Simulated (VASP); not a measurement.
Set up this calculation in VASP 6.6.1, as the native input.

- Task: single point
- Functional: PBE
- Potentials or basis: VASP PAW PBE potentials, release 64 (Eu, O)
- Cutoff: 600 eV
- k mesh: 12 × 12 × 12
- Occupations: gaussian, width 0.05 eV
- Spin: collinear spin, ferromagnetic start
- Starting moments: [7.0, 0.0] μB
- Dipole correction: no
- Further INCAR settings: ALGO = Normal; EDIFF = 1e-06; NBANDS = 22

The structure of EuO lies in POSCAR:

```
EuO
1.0
    0.0000000000      2.5719500000      2.5719500000
    2.5719500000      0.0000000000      2.5719500000
    2.5719500000      2.5719500000      0.0000000000
Eu O
1 1
Direct
    0.0000000000      0.0000000000      0.0000000000
    0.5000000000      0.5000000000      0.5000000000
```

One way to write it, as run:

INCAR

```
SYSTEM = EuO
  PREC = Accurate
  ENCUT = 600
  EDIFF = 1E-6
  ISMEAR = 0
  SIGMA = 0.05
  LREAL = .FALSE.
  LASPH = .TRUE.
  NELM = 200
  ALGO = Normal
  ISIF = 2
  LWAVE = .FALSE.
  LCHARG = .FALSE.
  ISPIN = 2
  MAGMOM = 7 0
  LORBIT = 11
  LMAXMIX = 6
  GGA = PE
  NBANDS = 22
  GGA_COMPAT = .FALSE.
```

KPOINTS

```
regular mesh
0
G
  12 12 12
  0 0 0
```

Potentials or basis: VASP PAW PBE potentials, release 64 (Eu, O).

The run is started by

```bash
$ cat potpaw_PBE.64/Eu/POTCAR potpaw_PBE.64/O/POTCAR > POTCAR
$ mpirun -np 1 vasp_std > vasp.out
```

Results of the run:

| Property | Result |
| --- | --- |
| Pressure | -4.4 GPa |
| Band gap on the k mesh | zero (filled and empty bands overlap) |
| Net moment | 6.97 μB per cell |
| Site moments | Eu +6.59; O -0.10 μB |
| Valence electrons inside the program's atomic spheres | Eu 14.80; O 4.94 |

Caveat: spin-orbit coupling is left out, which moves the levels of the heavy elements; a cell with one magnetic atom can't hold antiferromagnetic order, which such compounds often take; without U or exact exchange the f levels are misplaced, which can close gaps and shift moments and volumes.

Run time: 100 s on 1 thread of AMD EPYC 9R45 96-Core Processor (Zen 5), on a shared host, peak memory 0.25 GiB.
